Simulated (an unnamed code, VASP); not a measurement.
# ZnO: VASP beside the unnamed code

```
Zn O
1.0
     3.27092    0.00000    0.00000
    -1.63546    2.83270    0.00000
     0.00000    0.00000    5.23826
Zn O
2 2
Cartesian
  0.0000 1.8885 0.0025
  1.6355 0.9442 2.6216
  0.0000 1.8885 1.9990
  1.6355 0.9442 4.6182
```

Change from the starting cell: volume scaled by 1.02, ions relaxed.

Alike in both runs: functional PBE; k mesh 11 × 11 × 6; occupations fermi-dirac, width 0.02 eV; no spin polarisation.

The unnamed code relaxed the structure, and its values are those at the end. VASP's run is a single point on that final structure, the one shown.

|  | VASP | unnamed code |
| --- | --- | --- |
| version | VASP 6.6.1 | unnamed code |
| potentials or method | VASP PAW PBE potentials, release 64 (Zn, O) | plane-wave PAW, scalar-relativistic |
| plane-wave cutoff (eV) | 600 | 420 |
| valence electrons in the cell | 36 | 36 |

```tsv
	VASP	unnamed code	unnamed code less VASP
gap on the k mesh at the Fermi level (eV)	0.76	0.78	+0.015
pressure (GPa)	2.9	2.1	-0.80
```

The unnamed code's warnings: stress scf threshold loose.

Time and hardware:

- unnamed code: 3.6 s of wall time on 1 thread of an AMD EPYC 9R45 (Zen 5), started by `dft run input.yaml --threads 1 --pin off --max-ram 3072MiB --backend cpu --events-out ev --progress --plain --runs-dir out`.

Each time is that of a single run on a shared host, so it is rough. The unnamed code's time covers its whole relaxation, of 2 steps. The unnamed code was a development build. These times show the scale of the cost.
